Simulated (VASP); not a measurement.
Wanted: the native input for a VASP 6.6.1 run.

| Item | Value |
| --- | --- |
| Task | relaxation of the atoms |
| Functional | PBEsol |
| Potentials or basis | VASP PAW PBE potentials, release 64 (Mg) |
| Cutoff | 520 eV |
| k mesh | 12 × 12 × 7 |
| Occupations | fermi-dirac, width 0.05 eV |
| Spin | no spin polarisation |
| Dipole correction | no |
| Further INCAR settings | ALGO = Normal; EDIFF = 1e-07; IBRION = 2; EDIFFG = -0.01; NSW = 80 |

The structure of Mg lies in POSCAR:

```
Mg
1.0
    3.2093000000      0.0000000000      0.0000000000
   -1.6046500000      2.7793353284      0.0000000000
    0.0000000000      0.0000000000      5.2103000000
Mg
2
Direct
    0.3333333333      0.6666666667      0.2500000000
    0.6666666667      0.3333333333      0.7500000000
```

The input as run:

INCAR

```
PREC = Accurate
ENCUT = 520
EDIFF = 1E-7
ISMEAR = -1
SIGMA = 0.05
LREAL = False
LASPH = True
NELM = 120
ALGO = Normal
ISIF = 2
LWAVE = False
LCHARG = False
GGA = PS
IBRION = 2
NSW = 80
EDIFFG = -0.01
GGA_COMPAT = False
NELMIN = 4
```

KPOINTS

```
Automatic mesh
0
Gamma
  12 12 7
```

Potentials or basis: VASP PAW PBE potentials, release 64 (Mg).

Command:

```bash
$ cat potpaw_PBE.64/Mg/POTCAR > POTCAR
$ mpirun -np 1 vasp_std > vasp.out
```

It gave:

```
Pressure after relaxing : -1.2 GPa
Band gap on the k mesh  : zero (bands 2 and 3 overlap by 2.24 eV)
```

Caveat: the PAW data sets were made with another functional, which shifts forces and pressure a little.

It took 16 s on 1 thread of AMD EPYC (Zen 3), on a shared host, peak memory 0.14 GiB.
